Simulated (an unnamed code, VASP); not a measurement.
## One calculation of Au, two programs

```
Au
1.0
     1.41131   -2.55593    0.00000
     1.41131    2.55593    0.00000
     0.00000    0.00000    4.89317
Au
2
Direct
  0.66533 0.33467 0.25000
  0.33467 0.66533 0.75000
```

Alike in both runs: task single point; functional PBE; k mesh 8 × 8 × 5; occupations gaussian, width 0.01 eV; no spin polarisation.

|  | VASP | unnamed code |
| --- | --- | --- |
| version | VASP 6.6.1 | unnamed code |
| potentials or method | VASP PAW PBE potentials, release 64 (Au) | scalar-relativistic, plane waves, PAW |
| plane-wave cutoff (eV) | 500 | 420 |
| valence electrons in the cell | 22 | 38 |

The unnamed code gave:

```
gap on the k mesh at the Fermi level (eV)                     : none
pressure (GPa)                                                : 3.4
traceless stress, the component that is largest in VASP (GPa) : 1.54
```

**Question.** Which values does VASP return?

**Answer.** gap on the k mesh at the Fermi level (eV): none; pressure (GPa): 3.1; traceless stress, the component that is largest in VASP (GPa): 1.54.

A gap of «none» marks a metal or a gap that the smearing closes. The functional is the same, so the differences come from potentials, cutoffs and numerics. VASP's potentials hold 22 valence electrons a cell and the unnamed code's 38, so a difference there can come from the potentials and not from the codes.

Neither program's run includes spin-orbit coupling.
